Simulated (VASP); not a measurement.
Write the native input for VASP 6.6.1 that does the following.

```
Task                   : electric field gradients
Functional             : PBEsol
Potentials or basis    : VASP PAW PBE potentials, release 64 (In_d, Se)
Cutoff                 : 400 eV
k mesh                 : 7 × 7 × 7
Occupations            : fermi-dirac, width 0.01 eV
Spin                   : no spin polarisation
Dipole correction      : no
Further INCAR settings : ALGO = Normal; EDIFF = 1e-08; NBANDS = 27
```

The structure of InSe lies in POSCAR:

```
InSe
1.0
    1.9799996538      1.1431533331      8.3166700000
   -1.9799996538      1.1431533331      8.3166700000
    0.0000000000     -2.2863066663      8.3166700000
In Se
2 2
Direct
    0.0000000000      0.0000000000      0.0000000000
    0.1122000000      0.1122000000      0.1122000000
    0.6155000000      0.6155000000      0.6155000000
    0.8300000000      0.8300000000      0.8300000000
```

This cell differs from its parent crystal: equal xx and yy strain of -1 %.

The input as run:

INCAR

```
ALGO = Normal
EDIFF = 1E-8
ENCUT = 400
GGA = PS
GGA_COMPAT = F
ISIF = 2
ISMEAR = -1
LASPH = T
LCHARG = F
LEFG = T
LREAL = F
LWAVE = F
NBANDS = 27
NELM = 120
PREC = Accurate
SIGMA = 0.01
```

KPOINTS

```
k-points
0
Gamma
  7 7 7
```

Potentials or basis: VASP PAW PBE potentials, release 64 (In_d, Se).

The run is started by

```sh
$ cat potpaw_PBE.64/In_d/POTCAR potpaw_PBE.64/Se/POTCAR > POTCAR
$ mpirun -np 1 vasp_std > vasp.out
```

It gave:

- Pressure: 1.4 GPa
- Largest force: 0.341 eV/Å
- Band gap on the k mesh: 0.74 eV (least direct gap 0.77 eV)
- Largest electric field gradient by atom: In -102.3, -102.4; Se -52.2, -56.1 V/Å²

Caveat: the cell differs from its parent crystal (equal xx and yy strain of -1 %); without QUAD_EFG the Cq values of the log hold for a quadrupole moment of 1 mb, not for the nuclei; the PAW data sets were made with another functional, which shifts forces and pressure a little; spin-orbit coupling is left out, which moves the levels of the heavy elements.

Run time: 5.3 min on 1 thread of Intel Xeon 8481C (shared host), peak memory 0.46 GiB.
